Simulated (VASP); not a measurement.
NbIn2Se3, 6 atoms in the cell. The structure is trigonal, space group P-3m1 (No. 164). Conventional cell: a = 3.682 Å, b = 3.682 Å, c = 12.906 Å, α = 90.00°, β = 90.00°, γ = 120.00°. Within 3.5 Å of Nb (site symmetry -3m) lie 6 Se at 2.65 Å. Within 3.8 Å of In (site symmetry 3m) lie 6 Se at 2.88 to 3.61 Å and 6 In at 3.68 Å. Within 3.9 Å of Se (site symmetry 3m) lie 3 Nb at 2.65 Å and 3 In at 3.61 Å and 9 Se at 3.68 to 3.82 Å. Within 3.8 Å of Se (site symmetry -3m) lie 6 In at 2.88 Å and 6 Se at 3.68 Å. The cell was generated, and may not be a known phase.

- Program: VASP 6.6.1
- Task: single point
- Functional: PBE
- Potentials or basis: VASP PAW PBE potentials, release 64 (Nb_sv, In_d, Se)
- Cutoff: 520 eV
- k mesh: 6 × 6 × 2
- Occupations: gaussian, width 0.1 eV
- Spin: collinear spin, zero start
- Starting moments: [0.0, 0.0, 0.0, 0.0, 0.0, 0.0] μB
- Dipole correction: no
- Further INCAR settings: ALGO = Normal; EDIFF = 1e-06; NBANDS = 42

Potentials or basis: VASP PAW PBE potentials, release 64 (Nb_sv, In_d, Se).

Command:

```sh
$ cat potpaw_PBE.64/Nb_sv/POTCAR potpaw_PBE.64/In_d/POTCAR potpaw_PBE.64/Se/POTCAR > POTCAR
$ mpirun -np 1 vasp_std > vasp.out
```

Hardware: 1 thread of Intel Xeon 8481C, on a shared host.

Q: How long does it take, and how much memory?

A: It took 3 min on 1 thread of Intel Xeon 8481C, on a shared host, peak memory 0.4 GiB. Counts: scf iterations 16, k points 14.
